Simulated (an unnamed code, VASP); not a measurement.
## One calculation of Hg, two programs

INCAR

```
PREC     = Accurate       # precision mode
ENCUT    = 520            # plane-wave cutoff, eV
EDIFF    = 1E-6           # SCF threshold, eV
ISMEAR   = -1             # smearing method
SIGMA    = 0.1            # smearing width, eV
LREAL    = False          # projectors in reciprocal space
LASPH    = True           # aspherical terms in the spheres
NELM     = 60             # most SCF steps
ALGO     = Normal         # electronic algorithm
ISIF     = 2              # what is computed and relaxed
LWAVE    = False          # write WAVECAR
LCHARG   = False          # write CHGCAR
NBANDS   = 12             # bands
```

Contents of KPOINTS:

```
Automatic mesh
0
Gamma
  14 14 14
```

File POSCAR:

```
Hg
1.0
    0.0000000000      2.1320809629      2.1320809629
    2.1320809629      0.0000000000      2.1320809629
    2.1320809629      2.1320809629      0.0000000000
Hg
1
Direct
    0.0000000000      0.0000000000      0.0000000000
```

Input for the unnamed code:

```yaml
crystal:
  lattice:
    - [0.0, 2.1320809629, 2.1320809629]
    - [2.1320809629, 0.0, 2.1320809629]
    - [2.1320809629, 2.1320809629, 0.0]
  atoms:
    - { symbol: Hg, position: [0.0, 0.0, 0.0] }
hamiltonian:
  xc: lda
  pseudopotentials:
    kind: paw
    paw:
      Hg: "pseudopotentials/Hg.paw"
basis:
  ecutwfc: 420
  fft_grid_basis: typed
kpoints:
  mp_grid: { grid: [14, 14, 14], shift: [0, 0, 0] }
magnetization:
  spin_polarized: false
scf:
  occupations: { method: fermi_dirac, width: 0.1 }
  lower_state_search: "off"
output:
  stress: true
  write_density: true
  write_potential: true
  elf: true
  volumetric_format: npy
```

Alike in both runs: task single point; functional LDA; k mesh 14 × 14 × 14; occupations fermi-dirac, width 0.1 eV; no spin polarisation.

|  | VASP | unnamed code |
| --- | --- | --- |
| version | VASP 6.6.1 | unnamed code |
| potentials or method | VASP PAW LDA potentials, release 64 (Hg), cutoff 520 eV | plane waves (420 eV) with PAW, scalar-relativistic |
| valence electrons in the cell | 12 | 20 |

```csv
,VASP,unnamed code,unnamed code less VASP
pressure (GPa),11.6,10.3,-1.32
```

LDA's correlation is that of Perdew and Zunger in VASP and of Perdew and Wang (1992) in the unnamed code. VASP's potentials hold 12 valence electrons a cell and the unnamed code's 20, so a difference there can come from the potentials and not from the codes.

Spin-orbit coupling is off throughout.

Run times:

|  | unnamed code | VASP |
| --- | --- | --- |
| wall time | 1.2 s | not given |
| run on | 2 threads | 1 core |
| processor | Arm Neoverse V1 | Intel Xeon 6975P-C |
| launch command | `dft run input.yaml --threads 2 --pin off --max-ram 5120MiB --backend cpu --events-out ev --progress --plain --runs-dir out` | `mpirun -np 1 vasp_std > vasp.out` |

Each time is that of a single run on a host shared with other jobs, which can slow it. A time includes anything else that the run computed. The unnamed code was a development build. These times show the scale of the cost.
